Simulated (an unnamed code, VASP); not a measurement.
WF3 in VASP and in the unnamed code

```
W F
1.0
     3.70663    0.00000    0.00000
    -1.85331    3.21004    0.00000
     0.00000    0.00000    6.62505
W F
1 3
Direct
  0.00000 0.00000 0.00000
  0.00000 0.00000 0.71805
  0.00000 0.00000 0.28195
  0.66667 0.33333 0.00000
```

Alike in both runs: functional PBE; k mesh 6 × 6 × 4; occupations gaussian, width 0.2 eV; no spin polarisation.

The unnamed code relaxed the structure, and its values are those at the end. VASP's run is a single point on that final structure, the one shown.

```csv
,VASP,unnamed code
version,VASP 6.6.1,unnamed code
potentials or method,"VASP PAW PBE potentials, release 64 (W_sv, F)","scalar-relativistic, plane waves, PAW"
plane-wave cutoff (eV),600,420
valence electrons in the cell,35,35
```

|  | VASP | unnamed code | unnamed code less VASP |
| --- | --- | --- | --- |
| gap on the k mesh at the Fermi level (eV) | none | none | - |
| pressure (GPa) | 1.1 | 0.2 | -0.94 |
| rms of the force components (eV/Å) | 0.137 | 0.004 | -0.1330 |

A gap of «none» marks a metal or a gap that the smearing closes.

Spin-orbit coupling is off throughout.

Run times:

- unnamed code: 28 s of wall time on 1 thread of an Intel Xeon 6975P-C (Granite Rapids), started by `dft run input.yaml --threads 1 --pin off --max-ram 2560MiB --backend cpu --events-out ev --progress --plain --runs-dir out`.

Each time is that of a single run on a shared host, so it is rough. The unnamed code's time covers its whole relaxation, of 16 steps. The unnamed code was a development build. These times show the scale of the cost.
